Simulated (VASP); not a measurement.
SnO2, 6 atoms in the cell. The typed cell holds 6 atoms: a = 4.963 Å, b = 4.964 Å, c = 3.063 Å, α = 90.00°, β = 90.00°, γ = 90.00°. 

```yaml
Program: VASP 6.6.1
Task: single point
Functional: PBEsol
Potentials_or_basis: VASP PAW PBE potentials, release 64 (Sn_d, O)
Cutoff: 600 eV
k_mesh: 6 × 6 × 10
Occupations: gaussian, width 0.05 eV
Spin: no spin polarisation
Dipole_correction: no
Further_INCAR_settings: ALGO = Normal; EDIFF = 1e-06; NBANDS = 35
```

Potentials or basis: VASP PAW PBE potentials, release 64 (Sn_d, O).

The run is started by

```sh
$ cat potpaw_PBE.64/Sn_d/POTCAR potpaw_PBE.64/O/POTCAR > POTCAR
$ mpirun -np 1 vasp_std > vasp.out
```

Hardware: 1 thread of Oxide Virtual Turin-like Processor, with other jobs on the host.

Estimate the wall time of this run.

Wall time 4.4 min on 1 thread of Oxide Virtual Turin-like Processor (shared host), peak memory 0.32 GiB. Counts: scf iterations 14, k points 96.
